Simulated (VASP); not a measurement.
# Lu (Im-3m) in VASP: notebook

Runs on Lu. Level: LDA. Tasks: single point.

All numbers are computed with VASP 6.6.1; they aren't measurements. Logs are shortened: lines on timing, memory, paths and dates and some standing lists are left out, and cuts for length are marked.

**1. The cell of the first run**

Symmetry: Im-3m, No. 229, cubic system. Conventional cell: a = 2.826 Å, b = 2.826 Å, c = 2.826 Å, α = 90.00°, β = 90.00°, γ = 90.00°. Lu (site symmetry m-3m) has 14 Lu at 2.45 to 2.83 Å within 3.2 Å.

This isn't the form of Lu at room conditions, which is hcp.

**2. Single point, LDA (11.28 Å³/atom)**

The input, INCAR:

```
SYSTEM = Lu
ALGO     = Normal         ! electronic algorithm
EDIFF    = 1E-6           ! SCF threshold, eV
ENCUT    = 520            ! plane-wave cutoff, eV
GGA      = CA             ! functional
ISIF     = 2              ! what is computed and relaxed
ISMEAR   = -1             ! smearing method
LASPH    = .TRUE.         ! aspherical terms in the spheres
LCHARG   = .FALSE.        ! write CHGCAR
LREAL    = .FALSE.        ! projectors in reciprocal space
LWAVE    = .FALSE.        ! write WAVECAR
NBANDS   = 18             ! bands
NELM     = 60             ! most SCF steps
PREC     = Accurate       ! precision mode
SIGMA    = 0.1            ! smearing width, eV
```

The input, KPOINTS:

```
k-points
0
G
  14 14 14
  0 0 0
```

The input, POSCAR:

```
Lu
1.0
   -1.4129347994      1.4129347994      1.4129347994
    1.4129347994     -1.4129347994      1.4129347994
    1.4129347994      1.4129347994     -1.4129347994
Lu
1
Direct
    0.0000000000      0.0000000000      0.0000000000
```

Potentials or basis: VASP PAW PBE potentials, release 64 (Lu).

The run is started by

```bash
cat potpaw_PBE.64/Lu/POTCAR > POTCAR
mpirun -np 1 vasp_std > vasp.out
```

OUTCAR:

```text
SYSTEM = Lu
   EDIFF = 1E-6
   ENCUT = 520
   GGA = CA
   ISIF = 2
   ISMEAR = -1
   LASPH = .TRUE.
   LREAL = .FALSE.
   NELM = 60
   PREC = Accurate

 ion  position               nearest neighbor table
   1  0.000  0.000  0.000-

  LATTYP: Found a body centered cubic cell.
 ALAT       =     2.8258695988

  Lattice vectors:

 A1 = (  -1.4129347994,   1.4129347994,   1.4129347994)
 A2 = (   1.4129347994,  -1.4129347994,   1.4129347994)
 A3 = (   1.4129347994,   1.4129347994,  -1.4129347994)

Analysis of symmetry for initial positions (statically):
=====================================================================
 Subroutine PRICEL returns:
 Original cell was already a primitive cell.

 Routine SETGRP: Setting up the symmetry group for a
 body centered cubic supercell.

 Subroutine GETGRP returns: Found 48 space group operations
 (whereof 48 operations were pure point group operations)
 out of a pool of 48 trial point group operations.

The static configuration has the point symmetry O_h .

Analysis of symmetry for dynamics (positions and initial velocities):
=====================================================================
 Subroutine PRICEL returns:
 Original cell was already a primitive cell.

 Routine SETGRP: Setting up the symmetry group for a
 body centered cubic supercell.

 Subroutine GETGRP returns: Found 48 space group operations
 (whereof 48 operations were pure point group operations)
 out of a pool of 48 trial point group operations.

The dynamic configuration has the point symmetry O_h .

 Subroutine INISYM returns: Found 48 space group operations
 (whereof 48 operations are pure point group operations),
 and found     1 'primitive' translations

----------------------------------------------------------------------------------------

                                     Primitive cell

  volume of cell :      11.2830

  direct lattice vectors                    reciprocal lattice vectors
    -1.412934799  1.412934799  1.412934799     0.000000000  0.353873371  0.353873371
     1.412934799 -1.412934799  1.412934799     0.353873371  0.000000000  0.353873371
     1.412934799  1.412934799 -1.412934799     0.353873371  0.353873371  0.000000000

  length of vectors
     2.447274860  2.447274860  2.447274860     0.500452520  0.500452520  0.500452520

  position of ions in fractional coordinates (direct lattice)
     0.000000000  0.000000000  0.000000000

  ion indices of the primitive-cell ions
   primitive index   ion index
                 1           1

----------------------------------------------------------------------------------------

 KPOINTS: k-points

Automatic generation of k-mesh.
 Grid dimensions read from file:
 generate k-points for:   14   14   14

 Generating k-lattice:

  Cartesian coordinates                     Fractional coordinates (reciprocal lattice)
     0.000000000  0.025276669  0.025276669     0.071428571  0.000000000  0.000000000
     0.025276669  0.000000000  0.025276669     0.000000000  0.071428571  0.000000000
     0.025276669  0.025276669  0.000000000     0.000000000  0.000000000  0.071428571

  Length of vectors
     0.035746609  0.035746609  0.035746609

  Shift w.r.t. Gamma in fractional coordinates (k-lattice)
     0.000000000  0.000000000  0.000000000

 Subroutine IBZKPT returns following result:
 ===========================================

 Found    104 irreducible k-points:

 Following reciprocal coordinates:
            Coordinates               Weight
  0.000000  0.000000  0.000000      1.000000
  0.071429  0.000000  0.000000     12.000000
  0.142857  0.000000  0.000000     12.000000
  0.214286  0.000000  0.000000     12.000000
  0.285714  0.000000  0.000000     12.000000
  0.357143  0.000000  0.000000     12.000000
[... 16 lines left out ...]
  0.285714  0.285714  0.000000     24.000000
  0.357143  0.285714  0.000000     24.000000
 [... further k-points ...]
   k-points           NKPTS =    104   k-points in BZ     NKDIM =    104   number of bands    NBANDS=     18
   number of dos      NEDOS =    301   number of ions     NIONS =      1
   total plane-waves  NPLWV =   5832
   dimension x,y,z NGX =    18 NGY =   18 NGZ =   18
   dimension x,y,z NGXF=    36 NGYF=   36 NGZF=   36
   ions per type =               1
   NGX,Y,Z   is equivalent  to a cutoff of  12.23, 12.23, 12.23 a.u.
   NGXF,Y,Z  is equivalent  to a cutoff of  24.46, 24.46, 24.46 a.u.
 SYSTEM =  Lu
   PREC   = accura    normal or accurate (medium, high low for compatibility)
   ISTART =      0    job   : 0-new  1-cont  2-samecut
   ICHARG =      2    charge: 1-file 2-atom 10-const
   ISPIN  =      1    spin polarized calculation?
   LNONCOLLINEAR =      F non collinear calculations
   LSORBIT =      F    spin-orbit coupling
   LASPH  =      T    aspherical Exc in radial PAW
   ENCUT  =  520.0 eV  38.22 Ry    6.18 a.u.   4.55  4.55  4.55*2*pi/ulx,y,z
   NELM   =     60;   NELMIN=  2; NELMDL= -5     # of ELM steps
   EDIFF  = 0.1E-05   stopping-criterion for ELM
   LREAL  =      F    real-space projection
   EDIFFG = 0.1E-04   stopping-criterion for IOM
   NSW    =      0    number of steps for IOM
   IBRION =     -1    ionic relax: 0-MD 1-quasi-New 2-CG
   NFREE  =      0    steps in history (QN), initial steepest desc. (CG)
   ISIF   =      2    stress and relaxation
   ISYM   =      2    0-nonsym 1-usesym 2-fastsym
   POTIM  = 0.5000    time-step for ionic-motion
   TEBEG  =    0.0;   TEEND  =   0.0 temperature during run
   PSTRESS=    0.0 pullay stress
   NELECT =      25.0000    total number of electrons
   NUPDOWN=      -1.0000    fix difference up-down
   EMIN   =  10.00;   EMAX   =-10.00  energy-range for DOS
   EFERMI =   0.00;   METHOD = LEGACY
   ISMEAR =    -1;   SIGMA  =   0.10  broadening in eV -4-tet -1-fermi 0-gaus
   EFERMI_NEDOS =   21; number of points for ismear=-14 and -15
   IALGO  =     38    algorithm
   IMIX   =      4    mixing-type and parameters
     AMIX     =   0.40;   BMIX     =  1.00
     AMIX_MAG =   1.60;   BMIX_MAG =  1.00
  volume/ion in A,a.u.               =      11.28        76.14
  Fermi-wavevector in a.u.,A,eV,Ry     =   2.134254  4.033155 61.975068  4.555039
  Thomas-Fermi vector in A             =   3.115135
   LORBIT       =      0    0 simple, 1 ext, 2 COOP (PROOUT), +10 PAW based schemes
   GGA     = CA    functional components
   LHFCALC =     F    Hartree Fock is set to
   AEXX    =    0.0000 exact exchange contribution
   IVDW    =     0    specifies the selected vdW correction
   LEPSILON=     F    determine dielectric tensor
   LRPA    =     F    only Hartree local field effects (RPA)
 non-spin polarized calculation
  energy-cutoff  :      520.00
  volume of cell :       11.28
 maximum number of plane-waves:       321
   NGX =  9   NGY =  9   NGZ =  9

 number of electron      24.9999996 magnetization

 Free energy of the ion-electron system (eV)
  ---------------------------------------------------
  ext. energy  EPLUGINS =         0.00000000
  ---------------------------------------------------
  free energy    TOTEN  =        -0.51068555 eV

  energy without entropy =       -0.47998091  energy(sigma->0) =       -0.49533323

 E-fermi :   6.4265     XC(G=0): -16.9073

 val. band max:        6.4247048088   @ k =  -0.3571   0.5000   0.0714
 cond. band min:       6.4313686131   @ k =  -0.2857   0.2857   0.2857
 fundamental gap:      0.0066638044
 Fermi energy:         6.4265316161

 k-point     1 :       0.0000    0.0000    0.0000
  band No.  band energies     occupation
      1     -50.0686      2.00000
      2     -17.1113      2.00000
      3     -17.1113      2.00000
      4     -17.1113      2.00000
      5       0.4725      2.00000
      6       0.9796      2.00000
[... 10 lines left out ...]
     17      14.5606      0.00000
     18      24.9721      0.00000

 k-point     2 :       0.0714    0.0000    0.0000
  band No.  band energies     occupation
      1     -50.0069      2.00000
      2     -17.5588      2.00000
      3     -17.2271      2.00000
      4     -17.1219      2.00000
      5       0.9676      2.00000
      6       0.9888      2.00000
[... 10 lines left out ...]
     17      14.5491      0.00000
     18      25.4499      0.00000

 k-point     3 :       0.1429    0.0000    0.0000
  band No.  band energies     occupation
      1     -49.8312      2.00000
      2     -18.7030      2.00000
      3     -17.5409      2.00000
      4     -17.1519      2.00000
      5       0.9719      2.00000
      6       1.0135      2.00000
[... 10 lines left out ...]
     17      14.5811      0.00000
     18      26.7103      0.00000

 k-point     4 :       0.2143    0.0000    0.0000
  band No.  band energies     occupation
      1     -49.5692      2.00000
      2     -20.1554      2.00000
      3     -17.9696      2.00000
      4     -17.1967      2.00000
      5       0.9713      2.00000
      6       1.0449      2.00000
[... 10 lines left out ...]
     17      14.7869      0.00000
     18      28.0265      0.00000

 k-point     5 :       0.2857    0.0000    0.0000
  band No.  band energies     occupation
      1     -49.2663      2.00000
      2     -21.5856      2.00000
      3     -18.4156      2.00000
      4     -17.2480      2.00000
      5       0.9852      2.00000
      6       1.0710      2.00000
[... 10 lines left out ...]
     17      16.3987      0.00000
     18      27.5502      0.00000

 k-point     6 :       0.3571    0.0000    0.0000
  band No.  band energies     occupation
      1     -48.9813      2.00000
      2     -22.7641      2.00000
      3     -18.7940      2.00000
      4     -17.2957      2.00000
      5       1.0306      2.00000
      6       1.0844      2.00000
[... 307 lines left out ...]
 k-point    21 :       0.2857    0.2143    0.0000
  band No.  band energies     occupation
      1     -48.7062      2.00000
      2     -22.8132      2.00000
      3     -20.1701      2.00000
      4     -17.9322      2.00000
      5       1.1616      2.00000
      6       1.2148      2.00000
[... 10 lines left out ...]
     17      24.1965      0.00000
     18      28.2389      0.00000

 k-point    22 :       0.3571    0.2143    0.0000
  band No.  band energies     occupation
      1     -48.5920      2.00000
      2     -23.0189      2.00000
      3     -20.5789      2.00000
      4     -17.9836      2.00000
      5       1.1777      2.00000
      6       1.2287      2.00000
[... 10 lines left out ...]
     17      26.2294      0.00000
     18      27.8070      0.00000

 k-point    23 :       0.2857    0.2857    0.0000
  band No.  band energies     occupation
      1     -48.5760      2.00000
      2     -22.6857      2.00000
      3     -21.0548      2.00000
      4     -18.0407      2.00000
      5       1.2125      2.00000
      6       1.2191      2.00000
[... 10 lines left out ...]
     17      26.2719      0.00000
     18      28.2926      0.00000

 k-point    24 :       0.3571    0.2857    0.0000
  band No.  band energies     occupation
      1     -48.5290      2.00000
      2     -22.4854      2.00000
      3     -21.5304      2.00000
      4     -18.0743      2.00000
      5       1.2206      2.00000
      6       1.2380      2.00000
[... 10 lines left out ...]
     17      25.9453      0.00000
     18      29.1763      0.00000

 [... further k-points ...]
[... 5 lines left out ...]
  --------------------------------------------------------------------------------------
  -------------------------------------------------------------------------------------
  Total       13.6659673     13.6659673     13.6659673     -0.0000000      0.0000000     -0.0000000
  in kB     1940.5489624   1940.5489624   1940.5489624     -0.0000000      0.0000000     -0.0000000
  external PRESSURE =    1940.5489624 kB  Pullay stress =       0.0000000 kB

 VOLUME and BASIS-vectors are now :
 -----------------------------------------------------------------------------
  energy-cutoff  :      520.00
  volume of cell :       11.28
      direct lattice vectors                 reciprocal lattice vectors
    -1.412934799  1.412934799  1.412934799     0.000000000  0.353873371  0.353873371
     1.412934799 -1.412934799  1.412934799     0.353873371  0.000000000  0.353873371
     1.412934799  1.412934799 -1.412934799     0.353873371  0.353873371  0.000000000

 POSITION                                       TOTAL-FORCE (eV/Angst)
 -----------------------------------------------------------------------------------
      0.00000      0.00000      0.00000         0.000000      0.000000      0.000000
 -----------------------------------------------------------------------------------
    total drift:                                0.000000     -0.000000      0.000000

  FREE ENERGIE OF THE ION-ELECTRON SYSTEM (eV)
  ---------------------------------------------------
  free  energy   TOTEN  =        -0.5106855534 eV

  energy  without entropy=       -0.4799809088  energy(sigma->0) =       -0.49533323
```

It took 33 s on 1 thread of AMD EPYC 7R43 (Zen 3), shared host; peak memory 0.1 GiB.

Results:

| Item | Value |
| --- | --- |
| Free energy | -0.5107 eV |
| Pressure | 194.1 GPa |
| Band gap on the k mesh | zero (an odd number of electrons rules out a gap without spin polarisation) |

Levels at points of the mesh, in eV from the Fermi level:
```
           k point  band 10  band 11  band 12  band 13  band 14  band 15
(0.00, 0.00, 0.00)    -4.61    -4.61    -4.38     2.85     2.85     2.85
(0.50, 0.00, 0.00)    -4.65    -4.63    -4.51    -1.76     9.28     9.66
(0.50, 0.50, 0.50)    -4.93    -4.54    -4.54    -4.54    15.41    15.41
```

Caveat: the cell stands under pressure; the PAW data sets were made with another functional, which shifts forces and pressure a little; spin-orbit coupling is left out, which moves the levels of the heavy elements.

[end of part 1 of 2]

The gap in the log of VASP goes by the Fermi energy; the results here count the filled bands.